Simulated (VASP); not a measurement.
# Si4C5 in VASP: further runs

The runs below take Si4C5 through single point, with PBE.

Program: VASP 6.6.1. These are calculated values, not measurements. Logs are shortened: lines on timing, memory, paths and dates and some standing lists are left out, and cuts for length are marked.

### Step 1. The cell of the first run

The cell holds a slab with vacuum, 9 atoms: a = 3.092 Å, b = 5.074 Å, c = 18.969 Å, α = 90.00°, β = 90.00°, γ = 90.00°.

### Step 2. Single point, PBE, collinear spin

Contents of INCAR:

```
ALGO     = Normal         # electronic algorithm
DIPOL    = 0.5 0.5 0.319
EDIFF    = 1E-6           # SCF threshold, eV
ENCUT    = 520            # plane-wave cutoff, eV
GGA      = PE             # functional
IDIPOL   = 3            
ISIF     = 2              # what is computed and relaxed
ISMEAR   = 0              # smearing method
ISPIN    = 2              # spin polarisation
LASPH    = True           # aspherical terms in the spheres
LCHARG   = True           # write CHGCAR
LDIPOL   = True         
LELF     = True           # ELF
LORBIT   = 11             # projections on sites
LREAL    = False          # projectors in reciprocal space
LVACPOTAV= True         
LVHAR    = True         
LWAVE    = False          # write WAVECAR
MAGMOM   = 0 0 0 0 0 0 0 0 2 # initial moments
NBANDS   = 32             # bands
NELM     = 150            # most SCF steps
PREC     = Accurate       # precision mode
SIGMA    = 0.05           # smearing width, eV
```

Contents of KPOINTS:

```
k-points
0
Gamma
  9 5 1
```

Contents of POSCAR:

```
Si4C5
1.0
    3.0920147294      0.0000000000      0.0000000000
    0.0000000000      5.0738209150      0.0000000000
    0.0000000000      0.0000000000     18.9686857271
Si C
4 5
Direct
    0.0000000000      0.9954360478      0.2108738611
    0.5000000000      0.4954360478      0.2579297184
    0.5000000000      0.9936728437      0.3565277199
    0.0000000000      0.4650509218      0.3853429993
    0.0000000000      0.6195639522      0.2108738611
    0.5000000000      0.1195639522      0.2579297184
    0.5000000000      0.6250367736      0.3569005385
    0.0000000000      0.1238202484      0.3937376492
    0.3333333333      0.7904869151      0.4384955211
```

Potentials or basis: VASP PAW PBE potentials, release 64 (Si, C).

Command:

```console
$ cat potpaw_PBE.64/Si/POTCAR potpaw_PBE.64/C/POTCAR > POTCAR
$ mpirun -np 1 vasp_std > vasp.out
```

OUTCAR:

```text
EDIFF = 1E-6
   ENCUT = 520
   GGA = PE
   ISIF = 2
   ISMEAR = 0
   ISPIN = 2
   LASPH = True
   LORBIT = 11
   LREAL = False
   NELM = 150
   PREC = Accurate

 ion  position               nearest neighbor table
   1  0.000  0.995  0.211-   6 1.89   6 1.89   5 1.91   2 3.10   2 3.10   2 3.10   2 3.10
   2  0.500  0.495  0.258-   5 1.89   5 1.89   6 1.91   7 1.99   4 2.87   4 2.87   1 3.10   1 3.10
                             1 3.10   1 3.10   3 3.14
   3  0.500  0.994  0.357-   8 1.82   8 1.82   7 1.87   9 1.94   6 1.98   4 2.90   4 2.90   4 3.14
                             4 3.14   2 3.14
   4  0.000  0.465  0.385-   8 1.74   7 1.83   7 1.83   9 2.19   2 2.87   2 2.87   3 2.90   3 2.90
                             3 3.14   3 3.14
   5  0.000  0.620  0.211-   2 1.89   2 1.89   1 1.91
   6  0.500  0.120  0.258-   1 1.89   1 1.89   2 1.91   3 1.98
   7  0.500  0.625  0.357-   4 1.83   4 1.83   9 1.83   3 1.87   2 1.99
   8  0.000  0.124  0.394-   4 1.74   3 1.82   3 1.82
   9  0.333  0.790  0.438-   7 1.83   3 1.94   4 2.19

  LATTYP: Found a simple orthorhombic cell.
 ALAT       =     3.0920147294
 B/A-ratio  =     1.6409433198
 C/A-ratio  =     6.1347333008

  Lattice vectors:

 A1 = (   3.0920147294,   0.0000000000,   0.0000000000)
 A2 = (   0.0000000000,   5.0738209150,   0.0000000000)
 A3 = (   0.0000000000,   0.0000000000,  18.9686857271)

Analysis of symmetry for initial positions (statically):
=====================================================================
 Subroutine PRICEL returns:
 Original cell was already a primitive cell.

 Routine SETGRP: Setting up the symmetry group for a
 simple orthorhombic supercell.

 Subroutine GETGRP returns: Found  1 space group operations
 (whereof  1 operations were pure point group operations)
 out of a pool of  8 trial point group operations.

The static configuration has the point symmetry C_1 .

Analysis of symmetry for dynamics (positions and initial velocities):
=====================================================================
 Subroutine PRICEL returns:
 Original cell was already a primitive cell.

 Routine SETGRP: Setting up the symmetry group for a
 simple orthorhombic supercell.

 Subroutine GETGRP returns: Found  1 space group operations
 (whereof  1 operations were pure point group operations)
 out of a pool of  8 trial point group operations.

The dynamic configuration has the point symmetry C_1 .

Analysis of structural, dynamic, and magnetic symmetry:
=====================================================================
 Subroutine PRICEL returns:
 Original cell was already a primitive cell.

 Routine SETGRP: Setting up the symmetry group for a
 simple orthorhombic supercell.

 Subroutine GETGRP returns: Found  1 space group operations
 (whereof  1 operations were pure point group operations)
 out of a pool of  8 trial point group operations.

The overall configuration has the point symmetry C_1 .

 Subroutine INISYM returns: Found  1 space group operations
 (whereof  1 operations are pure point group operations),
 and found     1 'primitive' translations

----------------------------------------------------------------------------------------

                                     Primitive cell

  volume of cell :     297.5870

  direct lattice vectors                    reciprocal lattice vectors
     3.092014729  0.000000000  0.000000000     0.323413725  0.000000000  0.000000000
     0.000000000  5.073820915  0.000000000     0.000000000  0.197090125  0.000000000
     0.000000000  0.000000000 18.968685727     0.000000000  0.000000000  0.052718465

  length of vectors
     3.092014729  5.073820915 18.968685727     0.323413725  0.197090125  0.052718465

  position of ions in fractional coordinates (direct lattice)
     0.000000000  0.995436048  0.210873861
     0.500000000  0.495436048  0.257929718
     0.500000000  0.993672844  0.356527720
     0.000000000  0.465050922  0.385342999
     0.000000000  0.619563952  0.210873861
     0.500000000  0.119563952  0.257929718
[... 76 lines left out ...]
   PREC   = accura    normal or accurate (medium, high low for compatibility)
   ISTART =      0    job   : 0-new  1-cont  2-samecut
   ICHARG =      2    charge: 1-file 2-atom 10-const
   ISPIN  =      2    spin polarized calculation?
   LNONCOLLINEAR =      F non collinear calculations
   LSORBIT =      F    spin-orbit coupling
   LASPH  =      T    aspherical Exc in radial PAW
   ENCUT  =  520.0 eV  38.22 Ry    6.18 a.u.   5.75  9.43 35.27*2*pi/ulx,y,z
   NELM   =    150;   NELMIN=  2; NELMDL= -5     # of ELM steps
   EDIFF  = 0.1E-05   stopping-criterion for ELM
   LREAL  =      F    real-space projection
   EDIFFG = 0.1E-04   stopping-criterion for IOM
   NSW    =      0    number of steps for IOM
   IBRION =     -1    ionic relax: 0-MD 1-quasi-New 2-CG
   NFREE  =      0    steps in history (QN), initial steepest desc. (CG)
   ISIF   =      2    stress and relaxation
   ISYM   =      2    0-nonsym 1-usesym 2-fastsym
   POTIM  = 0.5000    time-step for ionic-motion
   TEBEG  =    0.0;   TEEND  =   0.0 temperature during run
   PSTRESS=    0.0 pullay stress
   NELECT =      36.0000    total number of electrons
   NUPDOWN=      -1.0000    fix difference up-down
   EMIN   =  10.00;   EMAX   =-10.00  energy-range for DOS
   EFERMI =   0.00;   METHOD = LEGACY
   ISMEAR =     0;   SIGMA  =   0.05  broadening in eV -4-tet -1-fermi 0-gaus
   EFERMI_NEDOS =   21; number of points for ismear=-14 and -15
   IALGO  =     38    algorithm
   IMIX   =      4    mixing-type and parameters
     AMIX     =   0.40;   BMIX     =  1.00
     AMIX_MAG =   1.60;   BMIX_MAG =  1.00
  volume/ion in A,a.u.               =      33.07       223.14
  Fermi-wavevector in a.u.,A,eV,Ry     =   0.809663  1.530041  8.919359  0.655554
  Thomas-Fermi vector in A             =   1.918696
   LORBIT       =     11    0 simple, 1 ext, 2 COOP (PROOUT), +10 PAW based schemes
   GGA     = PE    functional components
   LHFCALC =     F    Hartree Fock is set to
   AEXX    =    0.0000 exact exchange contribution
   IVDW    =     0    specifies the selected vdW correction
   LEPSILON=     F    determine dielectric tensor
   LRPA    =     F    only Hartree local field effects (RPA)
 spin polarized calculation
 Gauss-broadening in eV      SIGMA  =   0.05
  energy-cutoff  :      520.00
  volume of cell :      297.59
 maximum number of plane-waves:      8052
 NGX is ok and might be reduce to    24

 dipolmoment           0.000000      0.000000     -0.022184 electrons x Angstroem

 number of electron      35.9999997 magnetization       0.0480290

 dipolmoment           0.000000      0.000000      0.073945 electrons x Angstroem

 Free energy of the ion-electron system (eV)
  ---------------------------------------------------
  ext. energy  EPLUGINS =         0.00000000
  ---------------------------------------------------
  free energy    TOTEN  =       -58.98982680 eV

  energy without entropy =      -58.98710508  energy(sigma->0) =      -58.98846594

 E-fermi :  -1.0619     XC(G=0):  -4.3297

 val. band max:       -1.0667212366   @ k =   0.1111   0.4000   0.0000
 cond. band min:      -1.0543101788   @ k =   0.4444  -0.4000   0.0000
 fundamental gap:      0.0124110578
 Fermi energy:        -1.0618753957

 spin component 1

 k-point     1 :       0.0000    0.0000    0.0000
  band No.  band energies     occupation
      1     -17.8672      1.00000
      2     -15.2842      1.00000
      3     -13.7980      1.00000
      4     -12.2748      1.00000
      5     -11.7299      1.00000
      6      -9.8759      1.00000
[... 748 lines left out ...]
     29       5.9663      0.00000
     30       6.8051      0.00000
 Fermi energy:        -1.0618753957

 spin component 2

 k-point     1 :       0.0000    0.0000    0.0000
  band No.  band energies     occupation
      1     -17.8627      1.00000
      2     -15.2792      1.00000
      3     -13.7974      1.00000
      4     -12.2663      1.00000
      5     -11.7339      1.00000
      6      -9.8688      1.00000
[... 748 lines left out ...]
     29       5.9761      0.00000
     30       6.8116      0.00000
 [bands above 30 left out]

------------------------ aborting loop because EDIFF is reached ----------------------------------------

  FORCE on cell =-STRESS in cart. coord.  units (eV):
  Direction    XX          YY          ZZ          XY          YZ          ZX
  --------------------------------------------------------------------------------------
  -------------------------------------------------------------------------------------
  Total        5.3232126     -3.3536835     -0.6913264      2.0018448     -1.8868417     -1.4628810
  in kB       28.6596227    -18.0558828     -3.7220295     10.7777237    -10.1585592     -7.8759993
  external PRESSURE =       2.2939035 kB  Pullay stress =       0.0000000 kB

 VOLUME and BASIS-vectors are now :
 -----------------------------------------------------------------------------
  energy-cutoff  :      520.00
  volume of cell :      297.59
      direct lattice vectors                 reciprocal lattice vectors
     3.092014729  0.000000000  0.000000000     0.323413725  0.000000000  0.000000000
     0.000000000  5.073820915  0.000000000     0.000000000  0.197090125  0.000000000
     0.000000000  0.000000000 18.968685727     0.000000000  0.000000000  0.052718465

 POSITION                                       TOTAL-FORCE (eV/Angst)
 -----------------------------------------------------------------------------------
      0.00000      5.05066      4.00000        -0.107497     -2.045267      1.893937
      1.54601      2.51375      4.89259        -0.231015      0.947809     -3.122051
      1.54601      5.04172      6.76286         0.839686      1.013487     -0.849414
      0.00000      2.35959      7.30945         0.712602      2.073955      2.575396
      0.00000      3.14356      4.00000        -0.041835      1.118922      1.478591
      1.54601      0.60665      4.89259         0.177645      0.223928     -0.839237
      1.54601      3.17132      6.76993         0.057065     -0.203310     -0.896763
      0.00000      0.62824      7.46869         0.209418     -1.741545     -0.260855
      1.03067      4.01079      8.31768        -1.616069     -1.387980      0.020397
 -----------------------------------------------------------------------------------
    total drift:                                0.000012     -0.000136     -0.000048

  FREE ENERGIE OF THE ION-ELECTRON SYSTEM (eV)
  ---------------------------------------------------
  free  energy   TOTEN  =       -58.9898267994 eV

  energy  without entropy=      -58.9871050822  energy(sigma->0) =      -58.98846594

 vacuum level on the upper side and lower side of the slab         4.716         3.863

 total charge

# of ion       s       p       d       tot
------------------------------------------
    1        0.747   0.866   0.000   1.613
    2        0.713   0.906   0.000   1.620
    3        0.701   0.987   0.000   1.688
    4        0.718   0.990   0.000   1.708
    5        0.854   1.532   0.000   2.386
    6        0.854   1.627   0.000   2.480
    7        0.854   1.699   0.000   2.553
    8        0.858   1.659   0.000   2.517
    9        1.022   1.138   0.000   2.160
--------------------------------------------------
tot          7.321  11.405   0.000  18.726

 magnetization (x)

# of ion       s       p       d       tot
------------------------------------------
    1        0.004   0.012   0.000   0.016
    2        0.000   0.001   0.000   0.001
    3        0.000   0.001   0.000   0.001
    4        0.000   0.000   0.000   0.001
    5       -0.001  -0.005   0.000  -0.006
    6        0.000  -0.001   0.000  -0.000
    7       -0.000  -0.001   0.000  -0.001
    8        0.001  -0.001   0.000  -0.000
    9        0.000   0.007   0.000   0.007
--------------------------------------------------
tot          0.006   0.013   0.000   0.019
```

It took 12 min on 1 thread of Intel Xeon 8259CL, shared host; peak memory 0.64 GiB.

What came out:

- Free energy: -58.9898 eV
- Largest force: 3.383 eV/Å
- Net moment: 0.05 μB per cell
- Valence electrons inside the program's atomic spheres: Si 1.61, 1.62, 1.69, 1.71; C 2.39, 2.48, 2.55, 2.52, 2.16

Forces on the atoms (eV/Å):
```
Si  -0.107 -2.045  1.894
Si  -0.231  0.948 -3.122
Si   0.840  1.013 -0.849
Si   0.713  2.074  2.575
C   -0.042  1.119  1.479
C    0.178  0.224 -0.839
C    0.057 -0.203 -0.897
C    0.209 -1.742 -0.261
C   -1.616 -1.388  0.020
```

### Step 3. Single point, PBE, collinear spin

Contents of INCAR:

```
SYSTEM = Si4C5
ALGO     = Normal         ! electronic algorithm
DIPOL    = 0.5 0.5 0.322
EDIFF    = 1E-7           ! SCF threshold, eV
ENCUT    = 520            ! plane-wave cutoff, eV
GGA      = PE             ! functional
IDIPOL   = 3            
ISIF     = 2              ! what is computed and relaxed
ISMEAR   = 0              ! smearing method
ISPIN    = 2              ! spin polarisation
LASPH    = .TRUE.         ! aspherical terms in the spheres
LCHARG   = .FALSE.        ! write CHGCAR
LDIPOL   = .TRUE.       
LORBIT   = 11             ! projections on sites
LREAL    = .FALSE.        ! projectors in reciprocal space
LWAVE    = .FALSE.        ! write WAVECAR
MAGMOM   = 0 0 0 0 0 0 0 0 2 ! initial moments
NBANDS   = 32             ! bands
NELM     = 150            ! most SCF steps
PREC     = Accurate       ! precision mode
SIGMA    = 0.05           ! smearing width, eV
```

Contents of KPOINTS:

```
k-points
0
G
  9 5 1
  0 0 0
```

POSCAR: that of step 2 with these lines changed.

```diff
@@ -16,2 +16,2 @@
     0.0000000000      0.1238202484      0.3937376492
-    0.3333333333      0.7904869151      0.4384955211
+    0.1666666667      0.1238202484      0.4649722091
```

Potentials or basis: VASP PAW PBE potentials, release 64 (Si, C).

Command:

```console
$ cat potpaw_PBE.64/Si/POTCAR potpaw_PBE.64/C/POTCAR > POTCAR
$ mpirun -np 1 vasp_std > vasp.out
```

It took 7.4 min on 1 thread of Intel Xeon 6975P-C (Granite Rapids), shared host; peak memory 0.64 GiB.

It converged, with:

| Quantity | Value |
| --- | --- |
| Free energy | -59.5387 eV |
| Largest force | 3.612 eV/Å |
| Net moment | 0.62 μB per cell |
| Site moments | Si -0.04, +0.00, +0.02 (each value once); C +0.03, +0.00, +0.02, +0.01, +0.23 μB |
| Valence electrons inside the program's atomic spheres | Si 1.62, 1.63, 1.68, 1.73; C 2.38, 2.48, 2.53, 2.70, 2.21 |

Forces in eV/Å, atoms in the order of the input:
```
Si  -0.102 -1.970  1.458
Si   0.027  0.757 -2.572
Si   0.496 -1.827 -3.076
Si   0.359  2.755  1.229
C    0.025  1.079  1.555
C    0.127  0.389  0.260
C   -0.014 -0.272  0.075
C    0.205 -2.168  0.994
C   -1.123  1.258  0.078
```

Levels at points of the mesh, in eV from the Fermi level:
Spin up:
```
           k point  band 15  band 16  band 17  band 18  band 19  band 20  band 21  band 22
(0.00, 0.00, 0.00)    -2.30    -1.11    -0.85     0.04     0.10     0.89     2.04     2.62
```
Spin down:
```csv
k point,band 14,band 15,band 16,band 17,band 18,band 19,band 20,band 21,band 22,band 23
"(0.00, 0.00, 0.00)",-2.64,-2.21,-1.05,-0.82,0.35,0.57,0.91,2.22,2.82,3.72
```

Caveat: a moment this small can come from the mesh or the smearing.
